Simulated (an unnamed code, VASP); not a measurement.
# BeH2O2: VASP beside the unnamed code

```xyz
20
Lattice="4.5789 0.0000 0.0000 0.0000 4.6718 0.0000 0.0000 0.0000 7.0384" Properties=species:S:1:pos:R:3 pbc="T T T"
Be    0.1670    3.2712    4.4065
Be    2.1224    1.4006    0.8873
Be    2.4565    3.7365    2.6319
Be    4.4119    0.9353    6.1511
H     1.2486    0.4353    4.0026
H     1.0408    4.2365    0.4834
H     3.5381    1.9006    3.0358
H     3.3303    2.7712    6.5550
H     1.6170    1.9833    5.5036
H     0.6724    2.6884    1.9844
H     3.9065    0.3525    1.5348
H     2.9619    4.3192    5.0540
O     0.8354    0.5152    0.3484
O     1.4541    4.1565    3.8676
O     3.1249    1.8206    6.6900
O     3.7435    2.8511    3.1708
O     0.7130    1.9063    5.1288
O     1.5765    2.7655    1.6096
O     3.0024    0.4296    1.9096
O     3.8660    4.2421    5.4288
```

Change from the starting cell: x and y stretched by +1 %.

Alike in both runs: task electric field gradients; functional r2SCAN; k mesh 5 × 5 × 3; occupations fermi-dirac, width 0.02 eV; no spin polarisation.

```csv
,VASP,unnamed code
version,VASP 6.6.1,unnamed code
potentials or method,"VASP PAW PBE potentials, release 64 (Be, H, O)","plane-wave PAW, scalar-relativistic"
plane-wave cutoff (eV),520,500
valence electrons in the cell,64,64
```

```tsv
	VASP	unnamed code	unnamed code less VASP
gap on the k mesh at the Fermi level (eV)	5.99	6.02	+0.027
pressure (GPa)	-3.6	-3.9	-0.30
traceless stress, the component that is largest in VASP (GPa)	0.88	1.25	+0.373
rms of the force components (eV/Å)	0.115	0.176	+0.0612
size of Vzz on the site where it differs most (V/Å²)	108.5	110.9	+2.43
```

VASP's potentials were made for PBE, not for r2SCAN. Atom by atom the forces differ by 0.064 eV/Å (rms over components). The functional is the same, so the differences come from potentials, cutoffs and numerics.

Cost of the runs:

|  | VASP | unnamed code |
| --- | --- | --- |
| wall time | not given | 32 s |
| run on | 1 core | 1 thread |
| processor | AMD EPYC 9R45 (Zen 5) | Arm Neoverse V2 |
| launch command | `mpirun -np 1 vasp_std > vasp.out` | `dft run input.yaml --threads 1 --pin off --max-ram 3072MiB --backend cpu --events-out ev --progress --plain --runs-dir out` |

Each run was timed once on a shared host, so it is rough. A time includes anything else that the run computed. The unnamed code was a development build.
